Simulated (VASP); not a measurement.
Wanted: the native input for a VASP 6.6.1 run.

```yaml
Task: relaxation of the atoms
Functional: PBE
Dispersion: D3(BJ)
Potentials_or_basis: VASP PAW PBE potentials, release 64 (I, Mg)
Cutoff: 520 eV
k_mesh: 9 × 9 × 1
Occupations: gaussian, width 0.05 eV
Spin: no spin polarisation
Dipole_correction: yes
Atoms_held_fixed_from_0: "[0]"
Further_INCAR_settings: ALGO = Normal; EDIFF = 1e-06; IBRION = 2; EDIFFG = -0.003; NSW = 40
Atoms_held_along_some_axes_from_0: atom 1 along a and b; atom 2 along a and b; atom 3 along a and b; atom 4 along a and b; atom 5 along a and b
```

The structure of MgI2 lies in POSCAR:

```
MgI2
1.0
    4.1311066717      0.0000000000      0.0000000000
   -2.0655533359      3.5776433235      0.0000000000
    0.0000000000      0.0000000000     24.2265083865
I Mg
4 2
Selective dynamics
Direct
    0.3333333333      0.6666666667      0.1857469483  F F F
    0.6666666667      0.3333333333      0.3244418386  F F T
    1.3333333333      0.6666666667      0.4825514101  F F T
    1.6666666667      0.3333333333      0.6212433899  F F T
    0.0000000000      0.0000000000      0.2551348768  F F T
    1.0000000000      0.0000000000      0.5518641394  F F T
```

This cell differs from its parent crystal: layers slid over each other.

These files were run (other wordings do the same):

INCAR

```
PREC = Accurate
ENCUT = 520
EDIFF = 1E-6
ISMEAR = 0
SIGMA = 0.05
LREAL = F
LASPH = T
NELM = 60
ALGO = Normal
ISIF = 2
LWAVE = F
LCHARG = F
LDIPOL = T
IDIPOL = 3
DIPOL = 0.5 0.5 0.403
GGA = PE
IVDW = 12
IBRION = 2
NSW = 40
EDIFFG = -0.003
```

KPOINTS

```
Automatic mesh
0
Gamma
  9 9 1
```

Potentials or basis: VASP PAW PBE potentials, release 64 (I, Mg).

Command:

```bash
$ cat potpaw_PBE.64/I/POTCAR potpaw_PBE.64/Mg/POTCAR > POTCAR
$ mpirun -np 1 vasp_std > vasp.out
```

It gave:

```json
{"Energy gained by relaxing": "2.3 meV/atom", "Ionic steps": "30", "Band gap on the k mesh": "3.63 eV (least direct gap 3.94 eV)", "Dispersion energy per atom": "-0.274 eV"}
```

Caveat: the cell differs from its parent crystal (layers slid over each other); spin-orbit coupling is left out, which moves the levels of the heavy elements.

It took 30 min on 1 thread of Intel(R) Xeon(R) Processor (Emerald Rapids), with other jobs on the host, peak memory 0.52 GiB.
